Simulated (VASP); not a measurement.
## ZrS2: single point with PBE+D3(BJ)

ZrS2:

```
Zr S
1.0
     1.81775   -3.14843    0.00000
     0.00000    0.00000   -5.72206
    11.81535    4.72264   -0.71526
Zr S
4 8
Direct
  0.43750 0.98438 0.12500
  0.81250 0.95312 0.37500
  0.18750 0.92188 0.62500
  0.56250 0.89062 0.87500
  0.02083 0.62499 0.95833
  0.89583 0.71874 0.20833
  0.27083 0.68749 0.45833
  0.64583 0.65624 0.70833
  0.97917 0.25001 0.04167
  0.35417 0.21876 0.29167
  0.72917 0.18751 0.54167
  0.10417 0.15626 0.79167
```

```json
{"Program": "VASP 6.6.1", "Task": "single point", "Functional": "PBE", "Dispersion": "D3(BJ)", "Potentials or basis": "VASP PAW PBE potentials, release 64 (Zr_sv, S)", "Cutoff": "520 eV", "k mesh": "7 × 5 × 2", "Occupations": "gaussian, width 0.05 eV", "Spin": "no spin polarisation", "Dipole correction": "no", "Further INCAR settings": "ALGO = Normal; EDIFF = 1e-07; NBANDS = 60; ISYM = 0"}
```

| Item | Value |
| --- | --- |
| Pressure | -0.5 GPa |
| Largest force | 2.880 eV/Å |
| Band gap on the k mesh | zero (band 48 reaches 6.12 eV, above the bottom of band 49 at 6.06 eV) |
| Dispersion energy per atom | -0.363 eV |

Forces on the atoms (eV/Å):
```
Zr   1.112  0.644 -0.753
Zr   0.035  0.019  0.214
Zr  -0.035 -0.019 -0.214
Zr  -1.112 -0.644  0.753
S   -0.647 -0.376 -2.781
S    0.325  0.187  0.054
S    0.009  0.004  0.037
S    0.428  0.247 -0.134
S    0.647  0.376  2.781
S   -0.428 -0.247  0.134
S   -0.009 -0.004 -0.037
S   -0.325 -0.187 -0.054
```

Stress tensor (GPa, compression positive):
```
 0.33  2.14  2.16
 2.14 -2.12  1.24
 2.16  1.24  0.14
```

Levels at points of the mesh, in eV from the Fermi level:
```csv
k point,band 46,band 47,band 48,band 49,band 50,band 51
"(0.00, 0.00, 0.00)",-1.20,-0.96,-0.11,0.19,0.34,0.70
"(0.00, 0.00, 0.50)",-0.89,-0.86,-0.10,0.11,0.48,0.64
```

It took 12 min on 1 thread of Intel(R) Xeon(R) Platinum 8488C (Sapphire Rapids), on a shared host, peak memory 0.59 GiB.

Caveat: pairwise dispersion overbinds metals, which lowers pressure and volume; forces of over 1 eV/Å act on the atoms, so gaps and moduli don't describe the material at rest.
